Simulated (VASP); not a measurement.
## SiNi2: single point with PBE

Crystal: SiNi2.

```xyz
6
Lattice="3.8050 0.0000 0.0000 -1.9025 3.2952 0.0000 0.0000 0.0000 4.7433" Properties=species:S:1:pos:R:3 pbc="T T T"
Si    0.0000    2.1968    3.5575
Si    1.9025    1.0984    1.1858
Ni    0.0000    0.0000    0.0000
Ni    0.0000    0.0000    2.3716
Ni    0.0000    2.1968    1.1858
Ni    1.9025    1.0984    3.5575
```

This cell differs from its parent crystal: z stretched by -3 %, then relaxed in part.

* Program: VASP 6.6.1
* Task: single point
* Functional: PBE
* Potentials or basis: VASP PAW PBE potentials, release 64 (Si, Ni)
* Cutoff: 520 eV
* k mesh: 14 × 14 × 10
* Occupations: fermi-dirac, width 0.05 eV
* Spin: collinear spin, ferromagnetic start
* Starting moments: [0.0, 0.0, 1.5, 1.5, 1.5, 1.5] μB
* Dipole correction: no
* Further INCAR settings: ALGO = Normal; EDIFF = 1e-06; NBANDS = 37

* Pressure: 26.9 GPa
* Band gap on the k mesh: zero (filled and empty bands overlap)
* Net moment: 0.00 μB per cell
* Valence electrons inside the program's atomic spheres: Si 1.66; Ni 9.61, 9.86 (each value once)

Stress tensor (GPa, compression positive):
```
25.53  0.00  0.00
 0.00 25.53  0.00
 0.00  0.00 29.77
```

Levels at points of the mesh, in eV from the Fermi level:
Spin up:
```
           k point  band 21  band 22  band 23  band 24  band 25  band 26  band 27  band 28
(0.00, 0.00, 0.00)    -0.72    -0.72     0.23     2.72     2.72     2.96     2.97     2.97
(0.50, 0.00, 0.00)    -1.43    -1.36    -1.15    -0.77    -0.59     1.51     1.98     3.17
(0.00, 0.00, 0.50)    -1.41    -1.41     2.53     2.53     3.44     3.44     3.44     3.44
(0.50, 0.00, 0.50)    -1.42    -1.42    -1.00    -1.00     1.03     1.03     3.15     3.15
```
Spin down:
| k point | band 21 | band 22 | band 23 | band 24 | band 25 | band 26 | band 27 | band 28 |
| --- | --- | --- | --- | --- | --- | --- | --- | --- |
| (0.00, 0.00, 0.00) | -0.72 | -0.72 | 0.23 | 2.72 | 2.72 | 2.96 | 2.98 | 2.98 |
| (0.50, 0.00, 0.00) | -1.43 | -1.36 | -1.15 | -0.77 | -0.59 | 1.51 | 1.98 | 3.17 |
| (0.00, 0.00, 0.50) | -1.40 | -1.40 | 2.53 | 2.53 | 3.44 | 3.44 | 3.44 | 3.44 |
| (0.50, 0.00, 0.50) | -1.42 | -1.42 | -1.00 | -1.00 | 1.03 | 1.03 | 3.15 | 3.15 |

Run time: 13 min on 1 thread of Oxide Virtual Turin-like Processor, with other jobs on the host, peak memory 0.47 GiB.

Caveat: the cell differs from its parent crystal (z stretched by -3 %, then relaxed in part); the cell stands under pressure; the moments typed at the start vanished in this run.
